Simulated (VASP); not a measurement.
# AlN (Imm2) in VASP: single point with PBE

Aim: the single point of AlN with PBE.

Program: VASP 6.6.1. These are calculated values, not measurements. Logs are shortened: lines on timing, memory, paths and dates and some standing lists are left out, and cuts for length are marked.

**1. The cell of the first run**

Symmetry: Imm2, No. 44, orthorhombic system. The conventional cell has a = 3.089 Å, b = 3.089 Å, c = 4.368 Å, α = 90.00°, β = 90.00°, γ = 90.00°. Within 2.5 Å of Al (site symmetry mm2) lie 4 N at 1.89 to 1.90 Å. Within 2.5 Å of N (site symmetry mm2) lie 4 Al at 1.89 to 1.90 Å.

**2. Single point, PBE**

Contents of INCAR:

```
PREC = Accurate
ENCUT = 600
EDIFF = 1E-6
ISMEAR = 0
SIGMA = 0.01
LREAL = F
LASPH = T
NELM = 120
ALGO = Normal
ISIF = 2
LWAVE = F
LCHARG = F
GGA = PE
NBANDS = 11
GGA_COMPAT = F
```

Contents of KPOINTS:

```
Automatic mesh
0
Gamma
  7 7 7
```

Contents of POSCAR:

```
AlN
1.0
    0.0000000000      2.1839940000      2.1839940000
    2.1839940000      0.0000000000      2.1839940000
    2.1839940000      2.1839940000      0.0000000000
Al N
1 1
Direct
    0.0000000000      0.0000000000      0.0000000000
    0.7522893836      0.7477106164      0.7522893836
```

Potentials or basis: VASP PAW PBE potentials, release 64 (Al, N).

Run with:

```bash
$ cat potpaw_PBE.64/Al/POTCAR potpaw_PBE.64/N/POTCAR > POTCAR
$ mpirun -np 1 vasp_std > vasp.out
```

OUTCAR:

```text
PREC = Accurate
   ENCUT = 600
   EDIFF = 1E-6
   ISMEAR = 0
   LREAL = F
   LASPH = T
   NELM = 120
   ISIF = 2
   GGA = PE

 ion  position               nearest neighbor table
   1  0.000  0.000  0.000-   2 1.89   2 1.89   2 1.90   2 1.90
   2  0.752  0.748  0.752-   1 1.89   1 1.89   1 1.90   1 1.90

  LATTYP: Found a face centered cubic cell.
 ALAT       =     4.3679880000

  Lattice vectors:

 A1 = (   0.0000000000,   2.1839940000,   2.1839940000)
 A2 = (   2.1839940000,   0.0000000000,   2.1839940000)
 A3 = (   2.1839940000,   2.1839940000,   0.0000000000)

Analysis of symmetry for initial positions (statically):
=====================================================================
 Subroutine PRICEL returns:
 Original cell was already a primitive cell.

 Routine SETGRP: Setting up the symmetry group for a
 face centered cubic supercell.

 Subroutine GETGRP returns: Found  4 space group operations
 (whereof  4 operations were pure point group operations)
 out of a pool of 48 trial point group operations.

The static configuration has the point symmetry C_2v.

Analysis of symmetry for dynamics (positions and initial velocities):
=====================================================================
 Subroutine PRICEL returns:
 Original cell was already a primitive cell.

 Routine SETGRP: Setting up the symmetry group for a
 face centered cubic supercell.

 Subroutine GETGRP returns: Found  4 space group operations
 (whereof  4 operations were pure point group operations)
 out of a pool of 48 trial point group operations.

The dynamic configuration has the point symmetry C_2v.

 Subroutine INISYM returns: Found  4 space group operations
 (whereof  4 operations are pure point group operations),
 and found     1 'primitive' translations

----------------------------------------------------------------------------------------

                                     Primitive cell

  volume of cell :      20.8346

  direct lattice vectors                    reciprocal lattice vectors
     0.000000000  2.183994000  2.183994000    -0.228938358  0.228938358  0.228938358
     2.183994000  0.000000000  2.183994000     0.228938358 -0.228938358  0.228938358
     2.183994000  2.183994000  0.000000000     0.228938358  0.228938358 -0.228938358

  length of vectors
     3.088633935  3.088633935  3.088633935     0.396532868  0.396532868  0.396532868

  position of ions in fractional coordinates (direct lattice)
     0.000000000  0.000000000  0.000000000
     0.752289384  0.747710616  0.752289384

  ion indices of the primitive-cell ions
   primitive index   ion index
                 1           1
                 2           2

----------------------------------------------------------------------------------------

 KPOINTS: Automatic mesh

Automatic generation of k-mesh.
 Grid dimensions read from file:
 generate k-points for:    7    7    7

 Generating k-lattice:

  Cartesian coordinates                     Fractional coordinates (reciprocal lattice)
    -0.032705480  0.032705480  0.032705480     0.142857143  0.000000000  0.000000000
     0.032705480 -0.032705480  0.032705480     0.000000000  0.142857143  0.000000000
     0.032705480  0.032705480 -0.032705480     0.000000000  0.000000000  0.142857143

  Length of vectors
     0.056647553  0.056647553  0.056647553

  Shift w.r.t. Gamma in fractional coordinates (k-lattice)
     0.000000000  0.000000000  0.000000000

 Subroutine IBZKPT returns following result:
 ===========================================

 Found     64 irreducible k-points:

 Following reciprocal coordinates:
            Coordinates               Weight
  0.000000  0.000000  0.000000      1.000000
  0.142857  0.000000  0.000000      4.000000
  0.000000  0.142857  0.000000      4.000000
  0.285714  0.000000  0.000000      4.000000
  0.000000  0.285714  0.000000      4.000000
  0.428571  0.000000  0.000000      4.000000
[... 16 lines left out ...]
  0.000000 -0.285714  0.142857      8.000000
  0.142857  0.000000 -0.285714      4.000000
 [... further k-points ...]
   k-points           NKPTS =     64   k-points in BZ     NKDIM =     64   number of bands    NBANDS=     11
   number of dos      NEDOS =    301   number of ions     NIONS =      2
   total plane-waves  NPLWV =  21952
   dimension x,y,z NGX =    28 NGY =   28 NGZ =   28
   dimension x,y,z NGXF=    56 NGYF=   56 NGZF=   56
   ions per type =               1   1
   NGX,Y,Z   is equivalent  to a cutoff of  15.07, 15.07, 15.07 a.u.
   NGXF,Y,Z  is equivalent  to a cutoff of  30.14, 30.14, 30.14 a.u.
 SYSTEM =  unknown system
   PREC   = accura    normal or accurate (medium, high low for compatibility)
   ISTART =      0    job   : 0-new  1-cont  2-samecut
   ICHARG =      2    charge: 1-file 2-atom 10-const
   ISPIN  =      1    spin polarized calculation?
   LNONCOLLINEAR =      F non collinear calculations
   LSORBIT =      F    spin-orbit coupling
   LASPH  =      T    aspherical Exc in radial PAW
   ENCUT  =  600.0 eV  44.10 Ry    6.64 a.u.   6.17  6.17  6.17*2*pi/ulx,y,z
   NELM   =    120;   NELMIN=  2; NELMDL= -5     # of ELM steps
   EDIFF  = 0.1E-05   stopping-criterion for ELM
   LREAL  =      F    real-space projection
   EDIFFG = 0.1E-04   stopping-criterion for IOM
   NSW    =      0    number of steps for IOM
   IBRION =     -1    ionic relax: 0-MD 1-quasi-New 2-CG
   NFREE  =      0    steps in history (QN), initial steepest desc. (CG)
   ISIF   =      2    stress and relaxation
   ISYM   =      2    0-nonsym 1-usesym 2-fastsym
   POTIM  = 0.5000    time-step for ionic-motion
   TEBEG  =    0.0;   TEEND  =   0.0 temperature during run
   PSTRESS=    0.0 pullay stress
   NELECT =       8.0000    total number of electrons
   NUPDOWN=      -1.0000    fix difference up-down
   EMIN   =  10.00;   EMAX   =-10.00  energy-range for DOS
   EFERMI =   0.00;   METHOD = LEGACY
   ISMEAR =     0;   SIGMA  =   0.01  broadening in eV -4-tet -1-fermi 0-gaus
   EFERMI_NEDOS =   21; number of points for ismear=-14 and -15
   IALGO  =     38    algorithm
   IMIX   =      4    mixing-type and parameters
     AMIX     =   0.40;   BMIX     =  1.00
     AMIX_MAG =   1.60;   BMIX_MAG =  1.00
  volume/ion in A,a.u.               =      10.42        70.30
  Fermi-wavevector in a.u.,A,eV,Ry     =   1.189899  2.248583 19.263936  1.415859
  Thomas-Fermi vector in A             =   2.325996
   LORBIT       =      0    0 simple, 1 ext, 2 COOP (PROOUT), +10 PAW based schemes
   GGA     = PE    functional components
   LHFCALC =     F    Hartree Fock is set to
   AEXX    =    0.0000 exact exchange contribution
   IVDW    =     0    specifies the selected vdW correction
   LEPSILON=     F    determine dielectric tensor
   LRPA    =     F    only Hartree local field effects (RPA)
 non-spin polarized calculation
 Gauss-broadening in eV      SIGMA  =   0.01
  energy-cutoff  :      600.00
  volume of cell :       20.83
 maximum number of plane-waves:       725
 NGX is ok and might be reduce to    28

 number of electron       8.0000000 magnetization

 Free energy of the ion-electron system (eV)
  ---------------------------------------------------
  ext. energy  EPLUGINS =         0.00000000
  ---------------------------------------------------
  free energy    TOTEN  =       -14.84074903 eV

  energy without entropy =      -14.84074903  energy(sigma->0) =      -14.84074903

 E-fermi :   6.1345     XC(G=0): -10.9337

 val. band max:        5.9967604193   @ k =   0.0000   0.0000   0.0000
 cond. band min:       9.5897027367   @ k =   0.4286   0.4286   0.0000
 fundamental gap:      3.5929423175
 Fermi energy:         6.1345397402

 k-point     1 :       0.0000    0.0000    0.0000
  band No.  band energies     occupation
      1      -9.0112      2.00000
      2       5.9438      2.00000
      3       5.9705      2.00000
      4       5.9968      2.00000
      5      10.1660      0.00000
      6      18.5267      0.00000
      7      18.5304      0.00000
      8      18.5339      0.00000
      9      23.6577      0.00000
     10      23.6585      0.00000
     11      25.0346      0.00000

 k-point     2 :       0.1429    0.0000    0.0000
  band No.  band energies     occupation
      1      -8.7164      2.00000
      2       4.5215      2.00000
      3       5.8440      2.00000
      4       5.8787      2.00000
      5      11.3192      0.00000
      6      17.8134      0.00000
      7      18.7041      0.00000
      8      18.7186      0.00000
      9      21.9822      0.00000
     10      21.9838      0.00000
     11      23.8247      0.00000

 k-point     3 :       0.0000    0.1429    0.0000
  band No.  band energies     occupation
      1      -8.7161      2.00000
      2       4.4964      2.00000
      3       5.8617      2.00000
      4       5.8959      2.00000
      5      11.3094      0.00000
      6      17.8156      0.00000
      7      18.7104      0.00000
      8      18.7261      0.00000
      9      21.9596      0.00000
     10      21.9602      0.00000
     11      23.8526      0.00000

 k-point     4 :       0.2857    0.0000    0.0000
  band No.  band energies     occupation
      1      -7.9360      2.00000
      2       2.1403      2.00000
      3       5.6378      2.00000
      4       5.6706      2.00000
      5      12.7079      0.00000
      6      16.6812      0.00000
      7      18.0195      0.00000
      8      18.0451      0.00000
      9      22.7156      0.00000
     10      22.7343      0.00000
     11      23.1851      0.00000
[... 239 lines left out ...]
 k-point    22 :      -0.2857    0.1429    0.0000
  band No.  band energies     occupation
      1      -7.4322      2.00000
      2       1.5801      2.00000
      3       4.4937      2.00000
      4       5.6349      2.00000
      5      13.6581      0.00000
      6      15.4747      0.00000
      7      17.6747      0.00000
      8      18.0343      0.00000
      9      21.9695      0.00000
     10      24.4485      0.00000
     11      26.1107      0.00000

 k-point    23 :       0.0000   -0.2857    0.1429
  band No.  band energies     occupation
      1      -7.4313      2.00000
      2       1.5669      2.00000
      3       4.5138      2.00000
      4       5.6354      2.00000
      5      13.6533      0.00000
      6      15.4714      0.00000
      7      17.6711      0.00000
      8      18.0510      0.00000
      9      21.9481      0.00000
     10      24.4383      0.00000
     11      26.1454      0.00000

 k-point    24 :       0.1429    0.0000   -0.2857
  band No.  band energies     occupation
      1      -7.4328      2.00000
      2       1.5843      2.00000
      3       4.5062      2.00000
      4       5.6102      2.00000
      5      13.6700      0.00000
      6      15.4710      0.00000
      7      17.6614      0.00000
      8      18.0509      0.00000
      9      21.9621      0.00000
     10      24.4586      0.00000
     11      26.1195      0.00000

 [... further k-points ...]

------------------------ aborting loop because EDIFF is reached ----------------------------------------

  FORCE on cell =-STRESS in cart. coord.  units (eV):
  Direction    XX          YY          ZZ          XY          YZ          ZX
  --------------------------------------------------------------------------------------
  -------------------------------------------------------------------------------------
  Total        0.5822851      0.5797113      0.5822851      0.0000000      0.0000000      0.0929646
  in kB       44.7777201     44.5797877     44.7777201      0.0000000      0.0000000      7.1489742
  external PRESSURE =      44.7117426 kB  Pullay stress =       0.0000000 kB

 VOLUME and BASIS-vectors are now :
 -----------------------------------------------------------------------------
  energy-cutoff  :      600.00
  volume of cell :       20.83
      direct lattice vectors                 reciprocal lattice vectors
     0.000000000  2.183994000  2.183994000    -0.228938358  0.228938358  0.228938358
     2.183994000  0.000000000  2.183994000     0.228938358 -0.228938358  0.228938358
     2.183994000  2.183994000  0.000000000     0.228938358  0.228938358 -0.228938358

 POSITION                                       TOTAL-FORCE (eV/Angst)
 -----------------------------------------------------------------------------------
      0.00000      0.00000      0.00000         0.000000      0.146912      0.000000
      3.27599      3.28599      3.27599         0.000000     -0.146912      0.000000
 -----------------------------------------------------------------------------------
    total drift:                               -0.000000      0.000046     -0.000000

  FREE ENERGIE OF THE ION-ELECTRON SYSTEM (eV)
  ---------------------------------------------------
  free  energy   TOTEN  =       -14.8407490303 eV

  energy  without entropy=      -14.8407490303  energy(sigma->0) =      -14.84074903
```

It took 14 s on 1 thread of Intel Xeon 8481C, shared host; peak memory 0.16 GiB.

Results:

```yaml
Free_energy: -14.8407 eV
Pressure: 4.5 GPa
Largest_force: 0.147 eV/Å
Band_gap_on_the_k_mesh: 3.59 eV (least direct gap 4.17 eV)
```

Forces on the atoms (eV/Å):
```
Al   0.000  0.147  0.000
N    0.000 -0.147  0.000
```

Stress tensor (GPa, compression positive):
```
4.48 0.00 0.71
0.00 4.46 0.00
0.71 0.00 4.48
```

Levels at points of the mesh, in eV from the valence-band top:
```tsv
k point	band 1	band 2	band 3	band 4	band 5	band 6	band 7	band 8	band 9
(0.00, 0.00, 0.00)	-15.01	-0.05	-0.03	0.00	4.17	12.53	12.53	12.54	17.66
```

Caveat: the cell stands under pressure. A k mesh can miss the band edges.
